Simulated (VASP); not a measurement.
Write the native input for VASP 6.6.1 that does the following.

```yaml
Task: single point
Functional: PBE
Potentials_or_basis: VASP PAW PBE potentials, release 64 (Si, C)
Cutoff: 600 eV
k_mesh: 4 × 4 × 4
Occupations: gaussian, width 0.2 eV
Spin: no spin polarisation
Dipole_correction: no
Further_INCAR_settings: ALGO = Normal; EDIFF = 1e-06; NBANDS = 21
```

The structure of SiC5 lies in POSCAR:

```
SiC5
1.0
    0.0000000000      3.1883447484      3.5240984925
    3.0226539473      0.0000000000      3.5240984925
    3.0226539473      3.1883447484      0.0000000000
Si C
1 5
Direct
    0.0000000000      0.0000000000      0.0000000000
    0.5000000000      0.5000000000      0.5000000000
    0.7405060280      0.7405060280      0.2594939720
    0.2594939720      0.2594939720      0.7405060280
    0.7134572233      0.2865427767      0.7134572233
    0.2865427767      0.7134572233      0.2865427767
```

The cell was generated, and may not be a known phase.

These files were run (other wordings do the same):

INCAR

```
SYSTEM = SiC5
  PREC = Accurate
  ENCUT = 600
  EDIFF = 1E-6
  ISMEAR = 0
  SIGMA = 0.2
  LREAL = .FALSE.
  LASPH = .TRUE.
  NELM = 120
  ALGO = Normal
  ISIF = 2
  LWAVE = .FALSE.
  LCHARG = .TRUE.
  GGA = PE
  LELF = .TRUE.
  LVHAR = .TRUE.
  NBANDS = 21
  GGA_COMPAT = .FALSE.
```

KPOINTS

```
regular mesh
0
G
  4 4 4
  0 0 0
```

Potentials or basis: VASP PAW PBE potentials, release 64 (Si, C).

Command:

```console
$ cat potpaw_PBE.64/Si/POTCAR potpaw_PBE.64/C/POTCAR > POTCAR
$ mpirun -np 1 vasp_std > vasp.out
```

It gave:

```yaml
Pressure: -0.2 GPa
Largest_force: 0.097 eV/Å
Band_gap_on_the_k_mesh: zero (bands 12 and 13 overlap by 1.87 eV)
```

Caveat: the k points lie up to 0.42 Å⁻¹ apart, too coarse for converged energies and pressures of a metal.

It took 37 s on 1 thread of Intel(R) Xeon(R) Processor (Emerald Rapids), on a shared host, peak memory 0.22 GiB.
